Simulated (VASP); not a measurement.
Here is a VASP 6.6.1 calculation.

INCAR

```
PREC = Accurate
ENCUT = 520
EDIFF = 1E-6
ISMEAR = 0
SIGMA = 0.05
LREAL = F
LASPH = T
NELM = 150
ALGO = Normal
ISIF = 2
LWAVE = F
LCHARG = T
ISPIN = 2
MAGMOM = 0 6.97 0 0
LORBIT = 11
LMAXMIX = 6
GGA = PE
LELF = T
LVHAR = T
NBANDS = 30
```

File KPOINTS:

```
regular mesh
0
Gamma
  10 10 10
```

The input POSCAR:

```
NaCmO2
1.0
    1.7714660366      1.0227563931      5.6475080510
   -1.7714660366      1.0227563931      5.6475080510
    0.0000000000     -2.0455127862      5.6475080510
Na Cm O
1 1 2
Direct
    0.5000000000      0.5000000000      0.5000000000
    0.0000000000      0.0000000000      0.0000000000
    0.2609003511      0.2609003511      0.2609003511
    0.7390996489      0.7390996489      0.7390996489
```

Potentials or basis: VASP PAW PBE potentials, release 64 (Na_pv, Cm, O).

The run is started by

```console
$ cat potpaw_PBE.64/Na_pv/POTCAR potpaw_PBE.64/Cm/POTCAR potpaw_PBE.64/O/POTCAR > POTCAR
$ mpirun -np 1 vasp_std > vasp.out
```

**Question.** Predict the largest force.

**Answer.** 0.008 eV/Å.

**Question.** Estimate the band gap on the k mesh.

**Answer.** 1.11 eV.

**Question.** Predict the site moments.

**Answer.** Na +0.00; Cm +6.71; O +0.01 μB.

**Question.** What does it give for the pressure?

**Answer.** 0.0 GPa.

Forces in eV/Å, atoms in the order of the input:
```
Na   0.000  0.000  0.000
Cm   0.000  0.000  0.000
O    0.000  0.000 -0.008
O    0.000  0.000  0.008
```

Caveat: the magnetic or orbital state may not be the lowest; spin-orbit coupling is left out, which moves the levels of the heavy elements. A k mesh can miss the band edges.

Cost: the PBE single point behind this (4 atoms in its input) took 17 min (wall time) on one MPI rank of Intel Xeon Platinum 8259CL (Skylake/Cascade Lake). The host was shared, so the time is rough.
